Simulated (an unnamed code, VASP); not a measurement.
Two plane-wave programs on SiO2

```
Si O
1.0
     4.15515    0.00000    0.00000
     0.00000    4.15515    0.00000
     0.00000    0.00000    2.46970
Si O
2 4
Cartesian
  2.0776 2.0776 1.2349
  0.0000 0.0000 0.0000
  2.8854 2.8854 0.0000
  0.8079 3.3473 1.2349
  1.2697 1.2697 0.0000
  3.3473 0.8079 1.2349
```

Alike in both runs: task single point; functional LDA; k mesh 6 × 6 × 8; occupations gaussian, width 0.05 eV; no spin polarisation.

```csv
,VASP,unnamed code
version,VASP 6.6.1,unnamed code
potentials or method,"VASP PAW LDA potentials, release 64 (Si, O_h), cutoff 910 eV","scalar-relativistic, plane waves, PAW"
valence electrons in the cell,32,32
```

|  | VASP | unnamed code | unnamed code less VASP |
| --- | --- | --- | --- |
| gap on the k mesh at the Fermi level (eV) | 7.41 | 7.39 | -0.017 |
| least direct gap on the mesh (eV) | 7.41 | 7.39 | -0.017 |
| rms of the force components (eV/Å) | 0.175 | 0.157 | -0.0178 |

LDA's correlation is that of Perdew and Zunger in VASP and of Perdew and Wang (1992) in the unnamed code. Atom by atom the forces differ by 0.018 eV/Å (rms over components).

Noted on VASP's run: the cutoff is short for stress, so the pressure is rough.

Time and hardware:

- unnamed code: 3.5 s of wall time on 2 threads of an Arm Neoverse N1, started by `dft run input.yaml --threads 2 --pin off --max-ram 4096MiB --backend cpu --events-out ev --progress --plain --runs-dir out`.

Each run was timed once on a host shared with other jobs, which can slow it. A run may also have computed things that aren't shown. The unnamed code was a development build. These times show the scale of the cost.
